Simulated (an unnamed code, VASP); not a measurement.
# One calculation of MoS2, two programs

```
S Mo
1.0
     3.14625    0.00000    0.00000
    -1.57313    2.72473    0.00000
     0.00000    0.00000   24.52000
S Mo
2 1
Direct
  0.66667 0.33333 0.31661
  0.66667 0.33333 0.44312
  0.33333 0.66667 0.38000
```

Alike in both runs: task single point; functional PBEsol; dispersion D3(BJ); k mesh 12 × 12 × 1; occupations gaussian, width 0.04 eV; no spin polarisation.

|  | VASP | unnamed code |
| --- | --- | --- |
| version | VASP 6.6.1 | unnamed code |
| potentials or method | VASP PAW PBE potentials, release 64 (S, Mo_sv), cutoff 400 eV | scalar-relativistic, plane waves, PAW |
| valence electrons in the cell | 26 | 26 |

VASP gave:

```
gap on the k mesh at the Fermi level (eV) : 1.78
least direct gap on the mesh (eV)         : 1.78
rms of the force components (eV/Å)        : 0.051
```

Task: Which values does the unnamed code return?

Result: gap on the k mesh at the Fermi level (eV): 1.77; least direct gap on the mesh (eV): 1.77; rms of the force components (eV/Å): 0.050.

VASP's potentials were made for PBE, not for PBEsol, and the unnamed code warns of the same on its side. The unnamed code's warnings: xc potential rough in thin density.

How long it took:

- unnamed code: 3.2 s of wall time on 2 threads of an Intel Xeon 6975P-C (Granite Rapids), started by `dft run input.yaml --threads 2 --pin off --max-ram 5120MiB --backend cpu --events-out ev --progress --plain --runs-dir out`.

Each run was timed once on a shared host, so it is rough. A run may also have computed things that aren't shown. The unnamed code was a development build. These times show the scale of the cost.
